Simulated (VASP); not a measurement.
Wanted: the native input for a VASP 6.6.1 run.

```yaml
Task: single point
Functional: PBE
Potentials_or_basis: VASP PAW PBE potentials, release 64 (Be)
Cutoff: 520 eV
k_mesh: 6 × 6 × 6
Occupations: gaussian, width 0.2 eV
Spin: no spin polarisation
Dipole_correction: no
Further_INCAR_settings: ALGO = Normal; EDIFF = 1e-06; NBANDS = 18
```

The structure of Be lies in POSCAR:

```
Be
1.0
    3.0007644952      1.7325921927      2.1011401901
   -3.0007093041      1.7324656371      2.1011728036
   -0.0000807721     -3.4650657675      2.1011787232
Be
8
Direct
    0.8068901406      0.1930855958      0.4999812866
    0.6943065527      0.3056863387     -0.0000113339
    0.2516002220      0.2516109024      0.2516178867
    0.1931162951      0.4999786884      0.8068908600
    0.4999857796      0.8068586251      0.1931054362
    0.7484454227      0.7484326417      0.7484255365
   -0.0000052921      0.6943525499      0.3056681735
    0.3056608794     -0.0000053421      0.6943221545
```

The input as run:

INCAR

```
SYSTEM = Be
ALGO     = Normal         ! electronic algorithm
EDIFF    = 1E-6           ! SCF threshold, eV
ENCUT    = 520            ! plane-wave cutoff, eV
GGA      = PE             ! functional
ISIF     = 2              ! what is computed and relaxed
ISMEAR   = 0              ! smearing method
LASPH    = .True.         ! aspherical terms in the spheres
LCHARG   = .True.         ! write CHGCAR
LELF     = .True.         ! ELF
LREAL    = .False.        ! projectors in reciprocal space
LVHAR    = .True.       
LWAVE    = .False.        ! write WAVECAR
NBANDS   = 18             ! bands
NELM     = 80             ! most SCF steps
PREC     = Accurate       ! precision mode
SIGMA    = 0.2            ! smearing width, eV
```

KPOINTS

```
k-points
0
Gamma
  6 6 6
  0 0 0
```

Potentials or basis: VASP PAW PBE potentials, release 64 (Be).

Command:

```sh
$ cat potpaw_PBE.64/Be/POTCAR > POTCAR
$ mpirun -np 1 vasp_std > vasp.out
```

Results of the run:

* Pressure: 0.1 GPa
* Largest force: 0.004 eV/Å
* Band gap on the k mesh: zero (bands 8 and 9 overlap by 1.93 eV)

It took 2.4 min on 1 thread of Intel Xeon 8259CL, with other jobs on the host, peak memory 0.22 GiB.
